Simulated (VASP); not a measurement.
# BN (R3m) in VASP: a series of runs

BN is run at these levels: LDA; tasks: single point.

Program: VASP 6.6.1. These are calculated values, not measurements. Logs are shortened: lines on timing, memory, paths and dates and some standing lists are left out, and cuts for length are marked.

## 1. The cell of the first run

Symmetry: R3m, No. 160, trigonal system. Conventional cell: a = 2.493 Å, b = 2.493 Å, c = 6.216 Å, α = 90.00°, β = 90.00°, γ = 120.00°. B (site symmetry 3m) has 4 N at 1.53 to 1.55 Å within 2.0 Å. N (site symmetry 3m) has 4 B at 1.53 to 1.55 Å within 2.0 Å.

## 2. Single point, LDA (strained cell)

Contents of INCAR:

```
PREC = Accurate
ENCUT = 1330
EDIFF = 1E-6
ISMEAR = 0
SIGMA = 0.02
LREAL = F
LASPH = T
NELM = 120
ALGO = Normal
ISIF = 2
LWAVE = F
LCHARG = F
GGA = CA
NBANDS = 11
GGA_COMPAT = F
```

Contents of KPOINTS:

```
regular mesh
0
Gamma
  9 9 9
```

Contents of POSCAR:

```
BN
1.0
    0.0208844043      1.7839403099      1.7839403099
    1.7839403099      0.0208844043      1.7839403099
    1.7839403099      1.7839403099      0.0208844043
B N
1 1
Direct
    0.0002179651      0.0002179651      0.0002179651
    0.2497820349      0.2497820349      0.2497820349
```

Potentials or basis: VASP PAW LDA potentials, release 64 (B_h, N_h).

Command:

```bash
$ cat potpaw_LDA.64/B_h/POTCAR potpaw_LDA.64/N_h/POTCAR > POTCAR
$ mpirun -np 1 vasp_std > vasp.out
```

OUTCAR:

```text
PREC = Accurate
   ENCUT = 1330
   EDIFF = 1E-6
   ISMEAR = 0
   LREAL = F
   LASPH = T
   NELM = 120
   ISIF = 2
   GGA = CA

 ion  position               nearest neighbor table
   1  0.000  0.000  0.000-
   2  0.250  0.250  0.250-

  LATTYP: Found a trigonal (rhomboedric) cell.
 ALAT       =     2.5229590201
 COS(alpha) =     0.5116718337

  Lattice vectors:

 A1 = (   0.0208844043,   1.7839403099,   1.7839403099)
 A2 = (   1.7839403099,   0.0208844043,   1.7839403099)
 A3 = (   1.7839403099,   1.7839403099,   0.0208844043)

Analysis of symmetry for initial positions (statically):
=====================================================================
 Subroutine PRICEL returns:
 Original cell was already a primitive cell.

 Routine SETGRP: Setting up the symmetry group for a
 trigonal (rhombohedral) supercell.

 Subroutine GETGRP returns: Found  6 space group operations
 (whereof  6 operations were pure point group operations)
 out of a pool of 12 trial point group operations.

The static configuration has the point symmetry C_3v.

Analysis of symmetry for dynamics (positions and initial velocities):
=====================================================================
 Subroutine PRICEL returns:
 Original cell was already a primitive cell.

 Routine SETGRP: Setting up the symmetry group for a
 trigonal (rhombohedral) supercell.

 Subroutine GETGRP returns: Found  6 space group operations
 (whereof  6 operations were pure point group operations)
 out of a pool of 12 trial point group operations.

The dynamic configuration has the point symmetry C_3v.

 Subroutine INISYM returns: Found  6 space group operations
 (whereof  6 operations are pure point group operations),
 and found     1 'primitive' translations

----------------------------------------------------------------------------------------

                                     Primitive cell

  volume of cell :      11.1552

  direct lattice vectors                    reciprocal lattice vectors
     0.020884404  1.783940310  1.783940310    -0.285248863  0.281948125  0.281948125
     1.783940310  0.020884404  1.783940310     0.281948125 -0.285248863  0.281948125
     1.783940310  1.783940310  0.020884404     0.281948125  0.281948125 -0.285248863

  length of vectors
     2.522959020  2.522959020  2.522959020     0.490261568  0.490261568  0.490261568

  position of ions in fractional coordinates (direct lattice)
     0.000217965  0.000217965  0.000217965
     0.249782035  0.249782035  0.249782035

  ion indices of the primitive-cell ions
   primitive index   ion index
                 1           1
                 2           2

----------------------------------------------------------------------------------------

 KPOINTS: regular mesh

Automatic generation of k-mesh.
 Grid dimensions read from file:
 generate k-points for:    9    9    9

 Generating k-lattice:

  Cartesian coordinates                     Fractional coordinates (reciprocal lattice)
    -0.031694318  0.031327569  0.031327569     0.111111111  0.000000000  0.000000000
     0.031327569 -0.031694318  0.031327569     0.000000000  0.111111111  0.000000000
     0.031327569  0.031327569 -0.031694318     0.000000000  0.000000000  0.111111111

  Length of vectors
     0.054473508  0.054473508  0.054473508

  Shift w.r.t. Gamma in fractional coordinates (k-lattice)
     0.000000000  0.000000000  0.000000000

 Subroutine IBZKPT returns following result:
 ===========================================

 Found     85 irreducible k-points:

 Following reciprocal coordinates:
            Coordinates               Weight
  0.000000  0.000000  0.000000      1.000000
  0.111111 -0.000000 -0.000000      6.000000
  0.222222  0.000000  0.000000      6.000000
  0.333333 -0.000000 -0.000000      6.000000
  0.444444  0.000000  0.000000      6.000000
  0.111111  0.111111 -0.000000      6.000000
[... 16 lines left out ...]
 -0.333333  0.333333  0.000000      6.000000
  0.444444  0.444444  0.000000      6.000000
 [... further k-points ...]
   k-points           NKPTS =     85   k-points in BZ     NKDIM =     85   number of bands    NBANDS=     11
   number of dos      NEDOS =    301   number of ions     NIONS =      2
   total plane-waves  NPLWV =  27000
   dimension x,y,z NGX =    30 NGY =   30 NGZ =   30
   dimension x,y,z NGXF=    60 NGYF=   60 NGZF=   60
   ions per type =               1   1
   NGX,Y,Z   is equivalent  to a cutoff of  19.77, 19.77, 19.77 a.u.
   NGXF,Y,Z  is equivalent  to a cutoff of  39.54, 39.54, 39.54 a.u.
 SYSTEM =  unknown system
   PREC   = accura    normal or accurate (medium, high low for compatibility)
   ISTART =      0    job   : 0-new  1-cont  2-samecut
   ICHARG =      2    charge: 1-file 2-atom 10-const
   ISPIN  =      1    spin polarized calculation?
   LNONCOLLINEAR =      F non collinear calculations
   LSORBIT =      F    spin-orbit coupling
   LASPH  =      T    aspherical Exc in radial PAW
   ENCUT  = 1330.0 eV  97.75 Ry    9.89 a.u.   7.50  7.50  7.50*2*pi/ulx,y,z
   NELM   =    120;   NELMIN=  2; NELMDL= -5     # of ELM steps
   EDIFF  = 0.1E-05   stopping-criterion for ELM
   LREAL  =      F    real-space projection
   EDIFFG = 0.1E-04   stopping-criterion for IOM
   NSW    =      0    number of steps for IOM
   IBRION =     -1    ionic relax: 0-MD 1-quasi-New 2-CG
   NFREE  =      0    steps in history (QN), initial steepest desc. (CG)
   ISIF   =      2    stress and relaxation
   ISYM   =      2    0-nonsym 1-usesym 2-fastsym
   POTIM  = 0.5000    time-step for ionic-motion
   TEBEG  =    0.0;   TEEND  =   0.0 temperature during run
   PSTRESS=    0.0 pullay stress
   NELECT =       8.0000    total number of electrons
   NUPDOWN=      -1.0000    fix difference up-down
   EMIN   =  10.00;   EMAX   =-10.00  energy-range for DOS
   EFERMI =   0.00;   METHOD = LEGACY
   ISMEAR =     0;   SIGMA  =   0.02  broadening in eV -4-tet -1-fermi 0-gaus
   EFERMI_NEDOS =   21; number of points for ismear=-14 and -15
   IALGO  =     38    algorithm
   IMIX   =      4    mixing-type and parameters
     AMIX     =   0.40;   BMIX     =  1.00
     AMIX_MAG =   1.60;   BMIX_MAG =  1.00
  volume/ion in A,a.u.               =       5.58        37.64
  Fermi-wavevector in a.u.,A,eV,Ry     =   1.465365  2.769138 29.215710  2.147294
  Thomas-Fermi vector in A             =   2.581230
   LORBIT       =      0    0 simple, 1 ext, 2 COOP (PROOUT), +10 PAW based schemes
   GGA     = CA    functional components
   LHFCALC =     F    Hartree Fock is set to
   AEXX    =    0.0000 exact exchange contribution
   IVDW    =     0    specifies the selected vdW correction
   LEPSILON=     F    determine dielectric tensor
   LRPA    =     F    only Hartree local field effects (RPA)
 non-spin polarized calculation
 Gauss-broadening in eV      SIGMA  =   0.02
  energy-cutoff  :     1330.00
  volume of cell :       11.16
 maximum number of plane-waves:      1255
 NGX is ok and might be reduce to    30

 number of electron       8.0000000 magnetization

 Free energy of the ion-electron system (eV)
  ---------------------------------------------------
  ext. energy  EPLUGINS =         0.00000000
  ---------------------------------------------------
  free energy    TOTEN  =       -19.39998055 eV

  energy without entropy =      -19.39998055  energy(sigma->0) =      -19.39998055

 E-fermi :   9.8053     XC(G=0): -13.5499

 val. band max:        9.7085998344   @ k =   0.0000   0.0000   0.0000
 cond. band min:      14.2364141208   @ k =   0.4444   0.4444   0.0000
 fundamental gap:      4.5278142865
 Fermi energy:         9.8053041996

 k-point     1 :       0.0000    0.0000    0.0000
  band No.  band energies     occupation
      1     -11.0666      2.00000
      2       9.5775      2.00000
      3       9.7086      2.00000
      4       9.7086      2.00000
      5      18.2539      0.00000
      6      18.7788      0.00000
      7      18.7788      0.00000
      8      21.1126      0.00000
      9      35.2512      0.00000
     10      38.1548      0.00000
     11      38.1548      0.00000

 k-point     2 :       0.1111   -0.0000   -0.0000
  band No.  band energies     occupation
      1     -10.7492      2.00000
      2       8.1334      2.00000
      3       9.2610      2.00000
      4       9.3651      2.00000
      5      18.7158      0.00000
      6      19.2173      0.00000
      7      19.2759      0.00000
      8      22.0024      0.00000
      9      34.5224      0.00000
     10      34.9362      0.00000
     11      35.1506      0.00000

 k-point     3 :       0.2222    0.0000    0.0000
  band No.  band energies     occupation
      1      -9.8163      2.00000
      2       4.9071      2.00000
      3       8.5664      2.00000
      4       8.6419      2.00000
      5      19.5031      0.00000
      6      19.9734      0.00000
      7      20.1866      0.00000
      8      23.6520      0.00000
      9      33.3056      0.00000
     10      33.6951      0.00000
     11      33.8459      0.00000

 k-point     4 :       0.3333   -0.0000   -0.0000
  band No.  band energies     occupation
      1      -8.3569      2.00000
      2       1.5216      2.00000
      3       7.9404      2.00000
      4       7.9832      2.00000
      5      20.0405      0.00000
      6      20.4679      0.00000
      7      20.6422      0.00000
      8      24.7530      0.00000
      9      33.2643      0.00000
     10      34.2580      0.00000
     11      34.8269      0.00000

 k-point     5 :       0.4444    0.0000    0.0000
  band No.  band energies     occupation
      1      -6.7834      2.00000
      2      -1.0983      2.00000
      3       7.5936      2.00000
      4       7.6155      2.00000
      5      20.2188      0.00000
      6      20.6316      0.00000
      7      20.6566      0.00000
      8      25.2120      0.00000
      9      33.4976      0.00000
     10      36.3499      0.00000
     11      37.0891      0.00000
[... 211 lines left out ...]
 k-point    21 :       0.4444    0.3333   -0.0000
  band No.  band energies     occupation
      1      -6.2894      2.00000
      2       1.9399      2.00000
      3       4.3171      2.00000
      4       4.9213      2.00000
      5      15.4539      0.00000
      6      20.4048      0.00000
      7      26.3833      0.00000
      8      26.6569      0.00000
      9      30.4280      0.00000
     10      37.5076      0.00000
     11      42.2870      0.00000

 k-point    22 :      -0.4444    0.3333   -0.0000
  band No.  band energies     occupation
      1      -5.1720      2.00000
      2       0.8951      2.00000
      3       2.5711      2.00000
      4       5.1399      2.00000
      5      16.3217      0.00000
      6      22.4750      0.00000
      7      25.9757      0.00000
      8      26.7602      0.00000
      9      29.6701      0.00000
     10      37.0240      0.00000
     11      38.5545      0.00000

 k-point    23 :      -0.3333    0.3333    0.0000
  band No.  band energies     occupation
      1      -5.2282      2.00000
      2       0.8210      2.00000
      3       1.9587      2.00000
      4       5.8662      2.00000
      5      17.4535      0.00000
      6      24.4760      0.00000
      7      24.9198      0.00000
      8      26.5557      0.00000
      9      28.2588      0.00000
     10      35.0316      0.00000
     11      37.3114      0.00000

 k-point    24 :       0.4444    0.4444    0.0000
  band No.  band energies     occupation
      1      -5.4793      2.00000
      2       0.9055      2.00000
      3       4.4363      2.00000
      4       4.6770      2.00000
      5      14.2364      0.00000
      6      19.2621      0.00000
      7      27.8749      0.00000
      8      27.9164      0.00000
      9      31.0009      0.00000
     10      37.8980      0.00000
     11      44.4745      0.00000

 [... further k-points ...]

------------------------ aborting loop because EDIFF is reached ----------------------------------------

  FORCE on cell =-STRESS in cart. coord.  units (eV):
  Direction    XX          YY          ZZ          XY          YZ          ZX
  --------------------------------------------------------------------------------------
  -------------------------------------------------------------------------------------
  Total        0.8988417      0.8988417      0.8988417     -0.4147287     -0.4147287     -0.4147287
  in kB      129.0971322    129.0971322    129.0971322    -59.5658654    -59.5658654    -59.5658654
  external PRESSURE =     129.0971322 kB  Pullay stress =       0.0000000 kB

 VOLUME and BASIS-vectors are now :
 -----------------------------------------------------------------------------
  energy-cutoff  :     1330.00
  volume of cell :       11.16
      direct lattice vectors                 reciprocal lattice vectors
     0.020884404  1.783940310  1.783940310    -0.285248863  0.281948125  0.281948125
     1.783940310  0.020884404  1.783940310     0.281948125 -0.285248863  0.281948125
     1.783940310  1.783940310  0.020884404     0.281948125  0.281948125 -0.285248863

 POSITION                                       TOTAL-FORCE (eV/Angst)
 -----------------------------------------------------------------------------------
      0.00078      0.00078      0.00078         0.001681      0.001681      0.001681
      0.89641      0.89641      0.89641        -0.001681     -0.001681     -0.001681
 -----------------------------------------------------------------------------------
    total drift:                               -0.000173     -0.000173     -0.000173

  FREE ENERGIE OF THE ION-ELECTRON SYSTEM (eV)
  ---------------------------------------------------
  free  energy   TOTEN  =       -19.3999805523 eV

  energy  without entropy=      -19.3999805523  energy(sigma->0) =      -19.39998055
```

Wall time 36 s (1 thread of AMD EPYC 7R43 (Zen 3), shared host); peak memory 0.13 GiB.

Results:

```
Free energy            : -19.4000 eV
Pressure               : 12.9 GPa
Band gap on the k mesh : 4.53 eV (least direct gap 8.55 eV)
```

Forces on the atoms (eV/Å):
```
B    0.002  0.002  0.002
N   -0.002 -0.002 -0.002
```

Stress tensor (GPa, compression positive):
```
12.91 -5.96 -5.96
-5.96 12.91 -5.96
-5.96 -5.96 12.91
```

Caveat: the cell differs from its parent crystal (strained cell); the cell stands under pressure. A k mesh can miss the band edges.

## 3. Single point, LDA (strained cell)

Contents of INCAR:

```
ALGO     = Normal         # electronic algorithm
EDIFF    = 1E-6           # SCF threshold, eV
ENCUT    = 1330           # plane-wave cutoff, eV
GGA_COMPAT= F            
ISIF     = 2              # what is computed and relaxed
ISMEAR   = 0              # smearing method
LASPH    = T              # aspherical terms in the spheres
LCHARG   = F              # write CHGCAR
LREAL    = F              # projectors in reciprocal space
LWAVE    = F              # write WAVECAR
NBANDS   = 11             # bands
NELM     = 120            # most SCF steps
PREC     = Accurate       # precision mode
SIGMA    = 0.02           # smearing width, eV
```

Contents of KPOINTS:

```
k-points
0
Gamma
  9 9 9
```

Contents of POSCAR:

```
BN
1.0
    0.0286384716      1.7916943772      1.7916943772
    1.7916943772      0.0286384716      1.7916943772
    1.7916943772      1.7916943772      0.0286384716
B N
1 1
Direct
    0.0002453960      0.0002453960      0.0002453960
    0.2497546040      0.2497546040      0.2497546040
```

Potentials or basis: VASP PAW LDA potentials, release 64 (B_h, N_h).

Command:

```bash
$ cat potpaw_LDA.64/B_h/POTCAR potpaw_LDA.64/N_h/POTCAR > POTCAR
$ mpirun -np 1 vasp_std > vasp.out
```

Run time: 26 s. Hardware: 1 thread of Intel Xeon Platinum 8259CL at 2.50GHz (Skylake/Cascade Lake), shared host; peak memory 0.16 GiB.

Results (log left out):

```
Free energy            : -19.3990 eV
Pressure               : 10.2 GPa
Largest force          : 0.006 eV/Å
Band gap on the k mesh : 4.50 eV (least direct gap 8.34 eV)
```

Forces in eV/Å, atoms in the order of the input:
```
B    0.004  0.004  0.004
N   -0.004 -0.004 -0.004
```

Stress tensor (GPa, compression positive):
```
10.17 -8.02 -8.02
-8.02 10.17 -8.02
-8.02 -8.02 10.17
```

Levels at points of the mesh, in eV from the valence-band top:
| k point | band 1 | band 2 | band 3 | band 4 | band 5 | band 6 | band 7 | band 8 |
| --- | --- | --- | --- | --- | --- | --- | --- | --- |
| (0.00, 0.00, 0.00) | -20.71 | -0.17 | 0.00 | 0.00 | 8.34 | 9.09 | 9.09 | 11.34 |

Caveat: the cell differs from its parent crystal (strained cell); the cell stands under pressure. A k mesh can miss the band edges.
